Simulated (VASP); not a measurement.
# C (P6_3/mmc) in VASP: further runs

C is run at these levels: PBE; tasks: relaxation of cell and atoms, relaxation of shape and atoms at fixed volume.

Program: VASP 6.6.1. These are calculated values, not measurements. Logs are shortened: lines on timing, memory, paths and dates and some standing lists are left out, and cuts for length are marked.

**1. The cell of the first run**

The structure is hexagonal, space group P6_3/mmc (No. 194). The conventional cell has a = 2.467 Å, b = 2.467 Å, c = 12.078 Å, α = 90.00°, β = 90.00°, γ = 120.00°. C (site symmetry -6m2) has 3 C at 1.42 Å within 1.9 Å. Within 1.9 Å of C (site symmetry -6m2) lie 3 C at 1.42 Å.

**2. Relaxation of cell and atoms, PBE**

Contents of INCAR:

```
SYSTEM = C
  PREC = Accurate
  ENCUT = 600
  EDIFF = 1E-6
  ISMEAR = 0
  SIGMA = 0.1
  LREAL = .False.
  LASPH = .True.
  NELM = 100
  ALGO = Normal
  ISIF = 3
  LWAVE = .False.
  LCHARG = .False.
  GGA = PE
  IBRION = 2
  NSW = 100
  EDIFFG = -0.01
```

Contents of KPOINTS:

```
regular mesh
0
Gamma
  24 24 4
  0 0 0
```

Contents of POSCAR:

```
C
1.0
    2.4669762428      0.0000000000      0.0000000000
   -1.2334881214      2.1364640968      0.0000000000
    0.0000000000      0.0000000000     12.0778543202
C
4
Direct
    0.0000000000      0.0000000000      0.2500000000
    0.0000000000      0.0000000000      0.7500000000
    0.3333333333      0.6666666667      0.2500000000
    0.6666666667      0.3333333333      0.7500000000
```

Potentials or basis: VASP PAW PBE potentials, release 64 (C).

Run with:

```sh
> cat potpaw_PBE.64/C/POTCAR > POTCAR
> mpirun -np 1 vasp_std > vasp.out
```

OUTCAR:

```text
SYSTEM = C
   PREC = Accurate
   ENCUT = 600
   EDIFF = 1E-6
   ISMEAR = 0
   LREAL = .False.
   LASPH = .True.
   NELM = 100
   ISIF = 3
   GGA = PE
   IBRION = 2
   NSW = 100
   EDIFFG = -0.01

 ion  position               nearest neighbor table
   1  0.000  0.000  0.250-   3 1.42   3 1.42   3 1.42
   2  0.000  0.000  0.750-   4 1.42   4 1.42   4 1.42
   3  0.333  0.667  0.250-   1 1.42   1 1.42   1 1.42
   4  0.667  0.333  0.750-   2 1.42   2 1.42   2 1.42

  LATTYP: Found a hexagonal cell.
 ALAT       =     2.4669762428
 C/A-ratio  =     4.8958129838

  Lattice vectors:

 A1 = (   2.4669762428,   0.0000000000,   0.0000000000)
 A2 = (  -1.2334881214,   2.1364640968,   0.0000000000)
 A3 = (   0.0000000000,   0.0000000000,  12.0778543202)

Analysis of symmetry for initial positions (statically):
=====================================================================
 Subroutine PRICEL returns:
 Original cell was already a primitive cell.

 Routine SETGRP: Setting up the symmetry group for a
 hexagonal supercell.

 Subroutine GETGRP returns: Found 24 space group operations
 (whereof 12 operations were pure point group operations)
 out of a pool of 24 trial point group operations.

The static configuration has the point symmetry D_3d.
 The point group associated with its full space group is D_6h.

Analysis of symmetry for dynamics (positions and initial velocities):
=====================================================================
 Subroutine PRICEL returns:
 Original cell was already a primitive cell.

 Routine SETGRP: Setting up the symmetry group for a
 hexagonal supercell.

 Subroutine GETGRP returns: Found 24 space group operations
 (whereof 12 operations were pure point group operations)
 out of a pool of 24 trial point group operations.

The dynamic configuration has the point symmetry D_3d.
 The point group associated with its full space group is D_6h.

 Subroutine INISYM returns: Found 24 space group operations
 (whereof 12 operations are pure point group operations),
 and found     1 'primitive' translations

----------------------------------------------------------------------------------------

                                     Primitive cell

  volume of cell :      63.6576

  direct lattice vectors                    reciprocal lattice vectors
     2.466976243  0.000000000  0.000000000     0.405354532  0.234031548  0.000000000
    -1.233488121  2.136464097  0.000000000     0.000000000  0.468063096  0.000000000
     0.000000000  0.000000000 12.077854320     0.000000000  0.000000000  0.082796163

  length of vectors
     2.466976243  2.466976243 12.077854320     0.468063096  0.468063096  0.082796163

  position of ions in fractional coordinates (direct lattice)
     0.000000000  0.000000000  0.250000000
     0.000000000  0.000000000  0.750000000
     0.333333333  0.666666667  0.250000000
     0.666666667  0.333333333  0.750000000

  ion indices of the primitive-cell ions
   primitive index   ion index
                 1           1
                 2           2
                 3           3
                 4           4

----------------------------------------------------------------------------------------

 KPOINTS: regular mesh

Automatic generation of k-mesh.
 Grid dimensions read from file:
 generate k-points for:   24   24    4

 Generating k-lattice:

  Cartesian coordinates                     Fractional coordinates (reciprocal lattice)
     0.016889772  0.009751315  0.000000000     0.041666667  0.000000000  0.000000000
     0.000000000  0.019502629  0.000000000     0.000000000  0.041666667  0.000000000
     0.000000000  0.000000000  0.020699041     0.000000000  0.000000000  0.250000000

  Length of vectors
     0.019502629  0.019502629  0.020699041

  Shift w.r.t. Gamma in fractional coordinates (k-lattice)
     0.000000000  0.000000000  0.000000000

 Subroutine IBZKPT returns following result:
 ===========================================

 Found    183 irreducible k-points:

 Following reciprocal coordinates:
[... 39 lines left out ...]
   LRPA    =     F    only Hartree local field effects (RPA)
 conjugate gradient relaxation of ions
 non-spin polarized calculation
 Gauss-broadening in eV      SIGMA  =   0.10
  energy-cutoff  :      600.00
  volume of cell :       63.66
 maximum number of plane-waves:      2166
 NGX is ok and might be reduce to    20

--------------------------------------- Ionic step        1  -------------------------------------------

 number of electron      16.0000001 magnetization

 Free energy of the ion-electron system (eV)
  ---------------------------------------------------
  ext. energy  EPLUGINS =         0.00000000
  ---------------------------------------------------
  free energy    TOTEN  =       -36.91180129 eV

  energy without entropy =      -36.91101815  energy(sigma->0) =      -36.91140972

------------------------ aborting loop because EDIFF is reached ----------------------------------------

  FORCE on cell =-STRESS in cart. coord.  units (eV):
  Direction    XX          YY          ZZ          XY          YZ          ZX
  --------------------------------------------------------------------------------------
  -------------------------------------------------------------------------------------
  Total       -0.0149834     -0.0149834     -0.0889950      0.0000000     -0.0000000      0.0000000
  in kB       -0.3771134     -0.3771134     -2.2398848      0.0000000     -0.0000000      0.0000000
  external PRESSURE =      -0.9980372 kB  Pullay stress =       0.0000000 kB
[... 95 lines left out ...]
  FREE ENERGIE OF THE ION-ELECTRON SYSTEM (eV)
  ---------------------------------------------------
  free  energy   TOTEN  =       -36.9120405609 eV

  energy  without entropy=      -36.9112574714  energy(sigma->0) =      -36.91164902

 E-fermi :   4.2755     XC(G=0): -10.0593

 val. band max:        4.2726431643   @ k =   0.3333   0.3333   0.5000
 cond. band min:       4.2762216708   @ k =   0.3333   0.3333   0.2500
 fundamental gap:      0.0035785065
 Fermi energy:         4.2755112333

 k-point     1 :       0.0000    0.0000    0.0000
  band No.  band energies     occupation
      1     -15.1854      2.00000
      2     -14.9510      2.00000
      3      -3.9778      2.00000
      4      -2.3038      2.00000
      5       1.2484      2.00000
      6       1.2484      2.00000
      7       1.2619      2.00000
      8       1.2619      2.00000
      9       8.3907      0.00000
     10      12.4713      0.00000
     11      12.5113      0.00000
     12      14.1572      0.00000
[... 333 lines left out ...]
      1     -10.1063      2.00000
      2      -9.9808      2.00000
      3      -8.6706      2.00000
      4      -8.5660      2.00000
      5      -2.2121      2.00000
      6      -2.1677      2.00000
      7       1.5594      2.00000
      8       2.2274      2.00000
      9       5.8249      0.00000
     10       6.4418      0.00000
     11      11.5188      0.00000
     12      11.8325      0.00000

 [... further k-points ...]

[... ionic steps 4 to 29 ...]

--------------------------------------- Ionic step       30  -------------------------------------------

 number of electron      16.0000000 magnetization

------------------------ aborting loop because EDIFF is reached ----------------------------------------
[... 71 lines left out ...]
--------------------------------------- Ionic step       32  -------------------------------------------

 number of electron      16.0000000 magnetization

 Free energy of the ion-electron system (eV)
  ---------------------------------------------------
  ext. energy  EPLUGINS =         0.00000000
  ---------------------------------------------------
  free energy    TOTEN  =       -36.93700303 eV

  energy without entropy =      -36.93643911  energy(sigma->0) =      -36.93672107

 E-fermi :   2.9045     XC(G=0):  -8.8249

 val. band max:        2.9045230187   @ k =   0.3333   0.3333   0.2500
 cond. band min:       2.9053073839   @ k =   0.3333   0.3333   0.5000
 fundamental gap:      0.0007843652
 Fermi energy:         2.9045383314

 k-point     1 :       0.0000    0.0000    0.0000
  band No.  band energies     occupation
      1     -16.6268      2.00000
      2     -16.5846      2.00000
      3      -4.9667      2.00000
      4      -4.4286      2.00000
      5      -0.1387      2.00000
      6      -0.1387      2.00000
      7      -0.1372      2.00000
      8      -0.1372      2.00000
      9       6.0418      0.00000
     10       9.5018      0.00000
     11      11.2064      0.00000
     12      11.2123      0.00000
[... 376 lines left out ...]
  FREE ENERGIE OF THE ION-ELECTRON SYSTEM (eV)
  ---------------------------------------------------
  free  energy   TOTEN  =       -36.9370030335 eV

  energy  without entropy=      -36.9364391084  energy(sigma->0) =      -36.93672107

 reached required accuracy - stopping structural energy minimisation
```

Wall time 61 min (1 thread of AMD EPYC 7R13, shared host); peak memory 0.3 GiB.

Results:

- Free energy: -36.9370 eV
- Relaxed volume: 11.05 Å³/atom
- Relaxed cell: a = 2.467 Å, b = 2.467 Å, c = 8.387 Å, α = 90.00°, β = 90.00°, γ = 120.00°
- Space group after relaxing (to 0.1 Å): P6_3/mmc (No. 194)
- Energy gained by relaxing: 6.3 meV/atom
- Ionic steps: 32
- Pressure after relaxing: -0.1 GPa
- Band gap on the k mesh: zero (filled and empty bands touch)

Step by step:
```
step  energy change (eV)  largest force (eV/Å)  pressure (GPa)  volume (Å³)
   1              0.0000                0.0000           -0.10        63.66
   2             -0.0001                0.0000           -0.01        63.57
   3             -0.0002                0.0000            0.22        63.29
   4             -0.0001                0.0000            0.71        62.75
   5             -0.0002                0.0000            0.48        63.05
   6             -0.0003                0.0000            0.35        63.17
   7             -0.0003                0.0000            0.35        63.16
   8             -0.0003                0.0000            0.34        63.13
   9             -0.0004                0.0000            0.34        63.08
  10             -0.0005                0.0000            0.32        62.98
  11             -0.0008                0.0000            0.27        62.78
  12             -0.0015                0.0000            0.25        62.38
  13             -0.0028                0.0000            0.15        61.57
  14             -0.0054                0.0000           -0.08        59.95
  15             -0.0107                0.0000           -0.54        56.70
  16             -0.0190                0.0000           -1.57        50.17
  17              0.0207                0.0000           -4.07        36.96
  18             -0.0197                0.0000           -1.71        49.33
  19             -0.0210                0.0000           -2.18        46.82
  20             -0.0212                0.0000           -2.20        46.67
  21             -0.0218                0.0000           -2.03        46.25
  22             -0.0228                0.0000           -1.85        45.40
  23             -0.0239                0.0000           -1.40        43.71
  24             -0.0239                0.0000           -1.34        43.45
  25             -0.0238                0.0000           -1.17        42.91
  26             -0.0239                0.0000           -1.33        43.21
  27             -0.0238                0.0000           -1.18        42.99
  28             -0.0239                0.0000           -1.28        43.10
  29             -0.0242                0.0000           -1.04        43.26
  30             -0.0250                0.0000           -0.52        43.76
  31             -0.0249                0.0000            0.51        44.74
  32             -0.0252                0.0000           -0.05        44.20
```

Final structure:
```
C
1.0
     2.46670    0.00000    0.00000
    -1.23335    2.13623    0.00000
     0.00000    0.00000    8.38723
C
4
Direct
  0.00000 0.00000 0.25000
  0.00000 0.00000 0.75000
  0.33333 0.66667 0.25000
  0.66667 0.33333 0.75000
```

Caveat: the volume moved by over 15 % at a fixed basis, so the end points are rough; the relaxation moved the vacuum too, so the length across it says nothing of the material; this functional lacks dispersion, which binds layers or chains, so the pressure and a relaxed spacing across them are unreliable.

(Part 1 of 2 ends here.)
